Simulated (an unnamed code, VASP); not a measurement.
# One calculation of SnO3, two programs

```
Sn O
1.0
     6.20223    0.00000    0.00000
     0.00000    5.06487    2.21419
     0.00000   -5.06487    2.21419
Sn O
2 6
Direct
  0.25000 0.49453 0.70898
  0.75000 0.70898 0.49453
  0.25000 0.93269 0.17888
  0.75000 0.17888 0.93269
  0.00000 0.51732 0.51732
  0.50000 0.51732 0.51732
  0.25000 0.01417 0.49851
  0.75000 0.49851 0.01417
```

Change from the starting cell: species swapped into the CrO3 type (Ama2, No. 40).

Alike in both runs: functional PBE; k mesh 3 × 4 × 4; occupations gaussian, width 0.2 eV; no spin polarisation.

The unnamed code relaxed the structure, and its values are those at the end. VASP's run is a single point on that final structure, the one shown.

|  | VASP | unnamed code |
| --- | --- | --- |
| version | VASP 6.6.1 | unnamed code |
| potentials or method | VASP PAW PBE potentials, release 64 (Sn_d, O) | scalar-relativistic, plane waves, PAW |
| plane-wave cutoff (eV) | 520 | 420 |
| valence electrons in the cell | 64 | 64 |

```csv
,VASP,unnamed code,unnamed code less VASP
gap on the k mesh at the Fermi level (eV),1.08,1.08,+0.009
least direct gap on the mesh (eV),1.20,1.20,+0.008
pressure (GPa),0.8,0.3,-0.42
rms of the force components (eV/Å),0.054,0.024,-0.0303
```

Cost of the runs:

|  | unnamed code | VASP |
| --- | --- | --- |
| wall time | 69 s | not given |
| run on | 1 thread | 1 core |
| processor | Intel Xeon 6975P-C (Granite Rapids) | Intel Xeon 6975P-C (Granite Rapids) |
| launch command | `dft run input.yaml --threads 1 --pin off --max-ram 2560MiB --backend cpu --events-out ev --progress --plain --runs-dir out` | `mpirun -np 1 vasp_std > vasp.out` |

Each time is that of a single run on a shared host, so it is rough. The unnamed code's time covers its whole relaxation, of 16 steps. The unnamed code was a development build. These times show the scale of the cost.
